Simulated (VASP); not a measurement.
Input of a VASP 6.6.1 run:

INCAR

```
SYSTEM = ZnSe
ALGO = Normal ; EDIFF = 1E-8
ENCUT = 500 ; GGA = PE
GGA_COMPAT = .FALSE. ; IBRION = 8
ISIF = 2 ; ISMEAR = 0
LASPH = .TRUE. ; LCHARG = .TRUE.
LEPSILON = .TRUE. ; LREAL = .FALSE.
LWAVE = .FALSE. ; NBANDS = 16
NELM = 120 ; NSW = 1
PREC = Accurate ; SIGMA = 0.01
```

File KPOINTS:

```
k-points
0
G
  8 8 8
  0 0 0
```

File POSCAR:

```
ZnSe
1.0
    0.0000000000      2.8658805341      2.8658805341
    2.8658805341      0.0000000000      2.8658805341
    2.8658805341      2.8658805341      0.0000000000
Zn Se
1 1
Direct
    0.0000000000      0.0000000000      0.0000000000
    0.2500000000      0.2500000000      0.2500000000
```

Potentials or basis: VASP PAW PBE potentials, release 64 (Zn, Se).

Command:

```sh
$ cat potpaw_PBE.64/Zn/POTCAR potpaw_PBE.64/Se/POTCAR > POTCAR
$ mpirun -np 1 vasp_std > vasp.out
```

(1) What does it give for the electronic dielectric tensor (diagonal)?

(2) Predict the Born charges (mean of the diagonal).

(3) Estimate the highest phonon frequency at Γ, LO-TO splitting left out.

Answers

(1) 8.05.

(2) Zn +2.14; Se -2.14 e.

(3) 197 cm⁻¹.

Timing: the PBE phonon run behind this took 12 min of wall time on one MPI rank of Intel Xeon 8481C. The host was shared with other jobs, which can slow a run.
